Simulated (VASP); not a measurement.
A run of VASP 6.6.1 is set up as follows.

INCAR

```
SYSTEM = MnS
PREC     = Accurate       ! precision mode
ENCUT    = 500            ! plane-wave cutoff, eV
EDIFF    = 1E-6           ! SCF threshold, eV
ISMEAR   = -1             ! smearing method
SIGMA    = 0.08           ! smearing width, eV
LREAL    = .False.        ! projectors in reciprocal space
LASPH    = .True.         ! aspherical terms in the spheres
NELM     = 200            ! most SCF steps
ALGO     = Normal         ! electronic algorithm
ISIF     = 2              ! what is computed and relaxed
LWAVE    = .False.        ! write WAVECAR
LCHARG   = .False.        ! write CHGCAR
ISPIN    = 2              ! spin polarisation
MAGMOM   = 4 0            ! initial moments
LORBIT   = 11             ! projections on sites
LMAXMIX  = 4              ! l up to which the mixer works
GGA      = PE             ! functional
NBANDS   = 20             ! bands
GGA_COMPAT= .False.
```

File KPOINTS:

```
regular mesh
0
Gamma
  16 16 16
  0 0 0
```

File POSCAR:

```
MnS
1.0
    0.0000000000      2.5509615025      2.5509615025
    2.5509615025      0.0000000000      2.5509615025
    2.5509615025      2.5509615025      0.0000000000
Mn S
1 1
Direct
    0.0000000000      0.0000000000      0.0000000000
    0.5000000000      0.5000000000      0.5000000000
```

Potentials or basis: VASP PAW PBE potentials, release 64 (Mn_pv, S).

Launch:

```console
$ cat potpaw_PBE.64/Mn_pv/POTCAR potpaw_PBE.64/S/POTCAR > POTCAR
$ mpirun -np 1 vasp_std > vasp.out
```

(1) Estimate the net moment.

(2) Estimate the site moments.

Answers

(1) 4.51 μB per cell.

(2) Mn +4.11; S +0.09 μB.

Caveat: a cell with one magnetic atom can't hold antiferromagnetic order, which such compounds often take.

The PBE single point behind this (2 atoms in its input) took 3.5 min of wall time on one MPI rank of Intel Xeon (Emerald Rapids). The host was shared, so the time is rough.
